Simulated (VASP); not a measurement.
# NbTe (P6_3mc) in VASP: notebook

NbTe is run at these levels: PBE; tasks: relaxation of cell and atoms, single point.

Program: VASP 6.6.1. These are calculated values, not measurements. Logs are shortened: lines on timing, memory, paths and dates and some standing lists are left out, and cuts for length are marked.

## (1) The cell of the first run

The structure is hexagonal, space group P6_3mc (No. 186). The conventional cell has a = 4.260 Å, b = 4.260 Å, c = 6.823 Å, α = 90.00°, β = 90.00°, γ = 120.00°. Nb (site symmetry 3m) has 4 Te at 2.59 to 2.61 Å within 3.4 Å. Te (site symmetry 3m) has 4 Nb at 2.59 to 2.61 Å within 3.4 Å.

## (2) Relaxation of cell and atoms, PBE

The input, INCAR:

```
ALGO     = Normal         # electronic algorithm
EDIFF    = 1E-6           # SCF threshold, eV
EDIFFG   = -0.04          # ionic threshold
ENCUT    = 600            # plane-wave cutoff, eV
GGA      = PE             # functional
IBRION   = 2              # ionic algorithm
ISIF     = 3              # what is computed and relaxed
ISMEAR   = 0              # smearing method
LASPH    = True           # aspherical terms in the spheres
LCHARG   = False          # write CHGCAR
LREAL    = False          # projectors in reciprocal space
LWAVE    = False          # write WAVECAR
NELM     = 100            # most SCF steps
NSW      = 90             # ionic steps
PREC     = Accurate       # precision mode
SIGMA    = 0.1            # smearing width, eV
```

The input, KPOINTS:

```
k-points
0
Gamma
  6 6 4
```

The input, POSCAR:

```
NbTe
1.0
    4.2604861896      0.0000000000      0.0000000000
   -2.1302430947      3.6896892726      0.0000000000
    0.0000000000      0.0000000000      6.8230217087
Nb Te
2 2
Direct
    0.3333333333      0.6666666667      0.0000000000
    0.6666666667      0.3333333333      0.5000000000
    0.3333333333      0.6666666667      0.3821000000
    0.6666666667      0.3333333333      0.8821000000
```

Potentials or basis: VASP PAW PBE potentials, release 64 (Nb_sv, Te).

Started as:

```sh
$ cat potpaw_PBE.64/Nb_sv/POTCAR potpaw_PBE.64/Te/POTCAR > POTCAR
$ mpirun -np 1 vasp_std > vasp.out
```

OUTCAR:

```text
EDIFF = 1E-6
   EDIFFG = -0.04
   ENCUT = 600
   GGA = PE
   IBRION = 2
   ISIF = 3
   ISMEAR = 0
   LASPH = True
   LREAL = False
   NELM = 100
   NSW = 90
   PREC = Accurate

 ion  position               nearest neighbor table
   1  0.333  0.667  0.000-   4 2.59   4 2.59   4 2.59   3 2.61
   2  0.667  0.333  0.500-   3 2.59   3 2.59   3 2.59   4 2.61
   3  0.333  0.667  0.382-   2 2.59   2 2.59   2 2.59   1 2.61
   4  0.667  0.333  0.882-   1 2.59   1 2.59   1 2.59   2 2.61

  LATTYP: Found a hexagonal cell.
 ALAT       =     4.2604861896
 C/A-ratio  =     1.6014655147

  Lattice vectors:

 A1 = (   4.2604861896,   0.0000000000,   0.0000000000)
 A2 = (  -2.1302430947,   3.6896892726,   0.0000000000)
 A3 = (   0.0000000000,   0.0000000000,   6.8230217087)

Analysis of symmetry for initial positions (statically):
=====================================================================
 Subroutine PRICEL returns:
 Original cell was already a primitive cell.

 Routine SETGRP: Setting up the symmetry group for a
 hexagonal supercell.

 Subroutine GETGRP returns: Found 12 space group operations
 (whereof  6 operations were pure point group operations)
 out of a pool of 24 trial point group operations.

The static configuration has the point symmetry C_3v.
 The point group associated with its full space group is C_6v.

Analysis of symmetry for dynamics (positions and initial velocities):
=====================================================================
 Subroutine PRICEL returns:
 Original cell was already a primitive cell.

 Routine SETGRP: Setting up the symmetry group for a
 hexagonal supercell.

 Subroutine GETGRP returns: Found 12 space group operations
 (whereof  6 operations were pure point group operations)
 out of a pool of 24 trial point group operations.

The dynamic configuration has the point symmetry C_3v.
 The point group associated with its full space group is C_6v.

 Subroutine INISYM returns: Found 12 space group operations
 (whereof  6 operations are pure point group operations),
 and found     1 'primitive' translations

----------------------------------------------------------------------------------------

                                     Primitive cell

  volume of cell :     107.2570

  direct lattice vectors                    reciprocal lattice vectors
     4.260486190  0.000000000  0.000000000     0.234714996  0.135512766  0.000000000
    -2.130243095  3.689689273  0.000000000     0.000000000  0.271025533  0.000000000
     0.000000000  0.000000000  6.823021709     0.000000000  0.000000000  0.146562629

  length of vectors
     4.260486190  4.260486189  6.823021709     0.271025533  0.271025533  0.146562629

  position of ions in fractional coordinates (direct lattice)
     0.333333333  0.666666667  0.000000000
     0.666666667  0.333333333  0.500000000
     0.333333333  0.666666667  0.382100000
     0.666666667  0.333333333  0.882100000

  ion indices of the primitive-cell ions
   primitive index   ion index
                 1           1
                 2           2
                 3           3
                 4           4

----------------------------------------------------------------------------------------

 KPOINTS: k-points

Automatic generation of k-mesh.
 Grid dimensions read from file:
 generate k-points for:    6    6    4

 Generating k-lattice:

  Cartesian coordinates                     Fractional coordinates (reciprocal lattice)
     0.039119166  0.022585461  0.000000000     0.166666667  0.000000000  0.000000000
     0.000000000  0.045170922  0.000000000     0.000000000  0.166666667  0.000000000
     0.000000000  0.000000000  0.036640657     0.000000000  0.000000000  0.250000000

  Length of vectors
     0.045170922  0.045170922  0.036640657

  Shift w.r.t. Gamma in fractional coordinates (k-lattice)
     0.000000000  0.000000000  0.000000000

 Subroutine IBZKPT returns following result:
 ===========================================

 Found     21 irreducible k-points:

 Following reciprocal coordinates:
            Coordinates               Weight
  0.000000  0.000000  0.000000      1.000000
  0.166667  0.000000  0.000000      6.000000
  0.333333  0.000000  0.000000      6.000000
  0.500000  0.000000  0.000000      3.000000
  0.166667  0.166667  0.000000      6.000000
  0.333333  0.166667  0.000000     12.000000
[... 13 lines left out ...]
  0.333333  0.166667  0.500000     12.000000
  0.333333  0.333333  0.500000      2.000000
   k-points           NKPTS =     21   k-points in BZ     NKDIM =     21   number of bands    NBANDS=     23
   number of dos      NEDOS =    301   number of ions     NIONS =      4
   total plane-waves  NPLWV =  72576
   dimension x,y,z NGX =    36 NGY =   36 NGZ =   56
   dimension x,y,z NGXF=    72 NGYF=   72 NGZF=  112
   ions per type =               2   2
   NGX,Y,Z   is equivalent  to a cutoff of  14.05, 14.05, 13.64 a.u.
   NGXF,Y,Z  is equivalent  to a cutoff of  28.09, 28.09, 27.29 a.u.
 SYSTEM =  unknown system
   PREC   = accura    normal or accurate (medium, high low for compatibility)
   ISTART =      0    job   : 0-new  1-cont  2-samecut
   ICHARG =      2    charge: 1-file 2-atom 10-const
   ISPIN  =      1    spin polarized calculation?
   LNONCOLLINEAR =      F non collinear calculations
   LSORBIT =      F    spin-orbit coupling
   LASPH  =      T    aspherical Exc in radial PAW
   ENCUT  =  600.0 eV  44.10 Ry    6.64 a.u.   8.51  8.51 13.63*2*pi/ulx,y,z
   NELM   =    100;   NELMIN=  2; NELMDL= -5     # of ELM steps
   EDIFF  = 0.1E-05   stopping-criterion for ELM
   LREAL  =      F    real-space projection
   EDIFFG = -.4E-01   stopping-criterion for IOM
   NSW    =     90    number of steps for IOM
   IBRION =      2    ionic relax: 0-MD 1-quasi-New 2-CG
   NFREE  =      1    steps in history (QN), initial steepest desc. (CG)
   ISIF   =      3    stress and relaxation
   ISYM   =      2    0-nonsym 1-usesym 2-fastsym
   POTIM  = 0.5000    time-step for ionic-motion
   TEBEG  =    0.0;   TEEND  =   0.0 temperature during run
   PSTRESS=    0.0 pullay stress
   NELECT =      38.0000    total number of electrons
   NUPDOWN=      -1.0000    fix difference up-down
   EMIN   =  10.00;   EMAX   =-10.00  energy-range for DOS
   EFERMI =   0.00;   METHOD = LEGACY
   ISMEAR =     0;   SIGMA  =   0.10  broadening in eV -4-tet -1-fermi 0-gaus
   EFERMI_NEDOS =   21; number of points for ismear=-14 and -15
   IALGO  =     38    algorithm
   IMIX   =      4    mixing-type and parameters
     AMIX     =   0.40;   BMIX     =  1.00
     AMIX_MAG =   1.60;   BMIX_MAG =  1.00
  volume/ion in A,a.u.               =      26.81       180.95
  Fermi-wavevector in a.u.,A,eV,Ry     =   1.158406  2.189070 18.257718  1.341904
  Thomas-Fermi vector in A             =   2.295008
   LORBIT       =      0    0 simple, 1 ext, 2 COOP (PROOUT), +10 PAW based schemes
   GGA     = PE    functional components
   LHFCALC =     F    Hartree Fock is set to
   AEXX    =    0.0000 exact exchange contribution
   IVDW    =     0    specifies the selected vdW correction
   LEPSILON=     F    determine dielectric tensor
   LRPA    =     F    only Hartree local field effects (RPA)
 conjugate gradient relaxation of ions
 non-spin polarized calculation
 Gauss-broadening in eV      SIGMA  =   0.10
  energy-cutoff  :      600.00
  volume of cell :      107.26
 maximum number of plane-waves:      3604
 NGX is ok and might be reduce to    36

--------------------------------------- Ionic step        1  -------------------------------------------

 number of electron      37.9999999 magnetization

 Free energy of the ion-electron system (eV)
  ---------------------------------------------------
  ext. energy  EPLUGINS =         0.00000000
  ---------------------------------------------------
  free energy    TOTEN  =       -23.33935748 eV

  energy without entropy =      -23.29984450  energy(sigma->0) =      -23.31960099

 E-fermi :   7.9594     XC(G=0): -10.0188

 val. band max:        7.9432459448   @ k =   0.5000   0.0000   0.0000
 cond. band min:       7.9682923551   @ k =   0.1667   0.1667   0.2500
 fundamental gap:      0.0250464102
 Fermi energy:         7.9593917697

 k-point     1 :       0.0000    0.0000    0.0000
  band No.  band energies     occupation
      1     -47.0622      2.00000
      2     -47.0582      2.00000
      3     -23.3211      2.00000
      4     -23.2527      2.00000
      5     -23.2257      2.00000
      6     -23.2257      2.00000
[... 570 lines left out ...]
  energy  without entropy=      -23.2998445034  energy(sigma->0) =      -23.31960099

--------------------------------------- Ionic step        2  -------------------------------------------

 number of electron      37.9999999 magnetization

 E-fermi :   4.8235     XC(G=0):  -8.5940

 val. band max:        4.8050220321   @ k =   0.3333   0.1667   0.2500
 cond. band min:       4.8381065139   @ k =   0.5000   0.0000   0.2500
 fundamental gap:      0.0330844818
 Fermi energy:         4.8234811305

 k-point     1 :       0.0000    0.0000    0.0000
  band No.  band energies     occupation
      1     -50.6964      2.00000
      2     -50.6959      2.00000
      3     -26.7937      2.00000
      4     -26.7798      2.00000
      5     -26.7478      2.00000
      6     -26.7478      2.00000
[... 760 lines left out ...]
  energy  without entropy=      -23.9546995727  energy(sigma->0) =      -23.97868800

--------------------------------------- Ionic step        8  -------------------------------------------

 number of electron      37.9999996 magnetization

 Free energy of the ion-electron system (eV)
  ---------------------------------------------------
  ext. energy  EPLUGINS =         0.00000000
  ---------------------------------------------------
  free energy    TOTEN  =       -24.00302846 eV

  energy without entropy =      -23.95494462  energy(sigma->0) =      -23.97898654

 E-fermi :   6.4134     XC(G=0):  -9.3559

 val. band max:        6.3920710655   @ k =   0.3333   0.1667   0.2500
 cond. band min:       6.4161226255   @ k =   0.3333   0.0000   0.5000
 fundamental gap:      0.0240515600
 Fermi energy:         6.4134496619

 k-point     1 :       0.0000    0.0000    0.0000
  band No.  band energies     occupation
      1     -48.8572      2.00000
      2     -48.8557      2.00000
      3     -25.0252      2.00000
      4     -24.9918      2.00000
      5     -24.9539      2.00000
      6     -24.9539      2.00000
[... 566 lines left out ...]
  FREE ENERGIE OF THE ION-ELECTRON SYSTEM (eV)
  ---------------------------------------------------
  free  energy   TOTEN  =       -24.0030284596 eV

  energy  without entropy=      -23.9549446187  energy(sigma->0) =      -23.97898654

 reached required accuracy - stopping structural energy minimisation
```

It took 4.7 min on 1 thread of AMD EPYC 9R45 (Zen 5), shared host; peak memory 0.26 GiB.

What came out:

```yaml
Free_energy: -24.0030 eV
Relaxed_volume: 31.09 Å³/atom
Relaxed_cell: a = 4.486 Å, b = 4.486 Å, c = 7.136 Å, α = 90.00°, β = 90.00°, γ = 120.00°
Space_group_after_relaxing_to_0.1_Å: P6_3mc (No. 186)
Energy_gained_by_relaxing: 165.9 meV/atom
Ionic_steps: 8
Pressure_after_relaxing: -0.1 GPa
Largest_force_after_relaxing: 0.036 eV/Å
Band_gap_on_the_k_mesh: zero (bands 19 and 20 overlap by 0.63 eV)
```

Forces in eV/Å, atoms in the order of the input:
```
Nb   0.000  0.000  0.036
Nb   0.000  0.000  0.036
Te   0.000  0.000 -0.036
Te   0.000  0.000 -0.036
```

Stress tensor (GPa, compression positive):
```
-0.14  0.00  0.00
 0.00 -0.14  0.00
 0.00  0.00  0.04
```

Step by step:
```
step  energy change (eV)  largest force (eV/Å)  pressure (GPa)  volume (Å³)
   1              0.0000                0.3268           14.13       107.26
   2              0.0681                0.0973           -8.12       148.28
   3             -0.6625                0.0203           -0.32       124.79
   4             -0.6631                0.0151           -0.03       124.29
   5             -0.6630                0.0113            0.18       123.93
   6             -0.6633                0.0618            0.10       124.02
   7             -0.6633                0.0436            0.11       124.00
   8             -0.6637                0.0362           -0.08       124.35
```

Final structure:
```cif
data_structure
_symmetry_space_group_name_H-M 'P 1'
_symmetry_Int_Tables_number 1
_cell_length_a 4.4858
_cell_length_b 4.4858
_cell_length_c 7.1355
_cell_angle_alpha 90.000
_cell_angle_beta 90.000
_cell_angle_gamma 120.000
_cell_volume 124.35
loop_
_atom_site_label
_atom_site_type_symbol
_atom_site_fract_x
_atom_site_fract_y
_atom_site_fract_z
_atom_site_occupancy
Nb1 Nb 0.33333 0.66667 0.00128 1
Nb2 Nb 0.66667 0.33333 0.50128 1
Te1 Te 0.33333 0.66667 0.38082 1
Te2 Te 0.66667 0.33333 0.88082 1
```

Caveat: the volume moved by over 15 % at a fixed basis, so the end points are rough; spin-orbit coupling is left out, which moves the levels of the heavy elements.

## (3) Single point, PBE

This run uses another cell than the first one, of 23.96 Å³/atom.

The input, INCAR:

```
ALGO = Normal ; EDIFF = 1E-6
ENCUT = 520 ; GGA = PE
ISIF = 2 ; ISMEAR = 0
LASPH = T ; LCHARG = F
LREAL = F ; LWAVE = F
NBANDS = 27 ; NELM = 100
PREC = Accurate ; SIGMA = 0.1
```

The input, KPOINTS:

```
k-points
0
Gamma
  18 18 6
```

The input, POSCAR:

```
NbTe
1.0
    3.4238610304      0.0000000000      0.0000000000
   -1.7119305152      2.9651506313      0.0000000000
    0.0000000000      0.0000000000      9.4383204731
Nb Te
2 2
Direct
    0.3333333333      0.6666666667      0.0420735553
    0.6666666667      0.3333333333      0.5420735553
    0.3333333333      0.6666666667      0.3400264447
    0.6666666667      0.3333333333      0.8400264447
```

Potentials or basis: VASP PAW PBE potentials, release 64 (Nb_sv, Te).

Started as:

```sh
$ cat potpaw_PBE.64/Nb_sv/POTCAR potpaw_PBE.64/Te/POTCAR > POTCAR
$ mpirun -np 1 vasp_std > vasp.out
```

It took 4.6 min on 1 thread of AMD EPYC 9R45 (Zen 5), shared host; peak memory 0.43 GiB.

Results (log left out):

| Quantity | Value |
| --- | --- |
| Free energy | -26.1318 eV |
| Pressure | -0.2 GPa |
| Largest force | 0.011 eV/Å |
| Band gap on the k mesh | zero (bands 19 and 20 overlap by 1.14 eV) |

Forces on the atoms (eV/Å):
```
Nb   0.000  0.000 -0.011
Nb   0.000  0.000 -0.011
Te   0.000  0.000  0.011
Te   0.000  0.000  0.011
```

Stress tensor (GPa, compression positive):
```
-0.18  0.00  0.00
 0.00 -0.18  0.00
 0.00  0.00 -0.27
```

Levels at points of the mesh, in eV from the Fermi level:
```
           k point  band 17  band 18  band 19  band 20  band 21  band 22
(0.00, 0.00, 0.00)    -0.54    -0.54     0.69     0.69     1.12     1.12
(0.50, 0.00, 0.00)    -1.04    -1.01    -0.20     0.39     1.76     2.69
(0.00, 0.00, 0.50)    -0.68    -0.68     0.86     0.86     0.86     0.86
(0.50, 0.00, 0.50)    -1.46    -1.46     0.42     0.42     2.61     2.61
```

Caveat: spin-orbit coupling is left out, which moves the levels of the heavy elements.

The gap in the log of VASP goes by the Fermi energy; the results here count the filled bands.